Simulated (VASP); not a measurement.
Na: single point with PBEsol+D3(BJ)

Crystal: Na.

```
Na
1.0
     4.64798    0.00000    0.00000
     0.00000    4.64798    0.00000
     0.00000    0.00000    4.64798
Na
1
Direct
  0.00000 0.00000 0.00000
```

```json
{"Program": "VASP 6.6.1", "Task": "single point", "Functional": "PBEsol", "Dispersion": "D3(BJ)", "Potentials or basis": "VASP PAW PBE potentials, release 64 (Na_pv)", "Cutoff": "500 eV", "k mesh": "5 × 5 × 5", "Occupations": "fermi-dirac, width 0.1 eV", "Spin": "no spin polarisation"}
```

```
Pressure                   : -0.8 GPa
Dispersion energy per atom : -0.381 eV
```

Levels at points of the mesh, in eV from the Fermi level:
```tsv
k point	band 1	band 2	band 3	band 4	band 5	band 6	band 7	band 8	band 9
(0.00, 0.00, 0.00)	-25.67	-25.67	-25.67	-1.56	5.18	5.18	5.18	5.21	5.21
```

Run time: 14 s on 1 thread of Intel Xeon 8259CL (shared host), peak memory 0.19 GiB.

Caveat: the PAW data sets were made with another functional, which shifts forces and pressure a little; pairwise dispersion overbinds metals, which lowers pressure and volume.
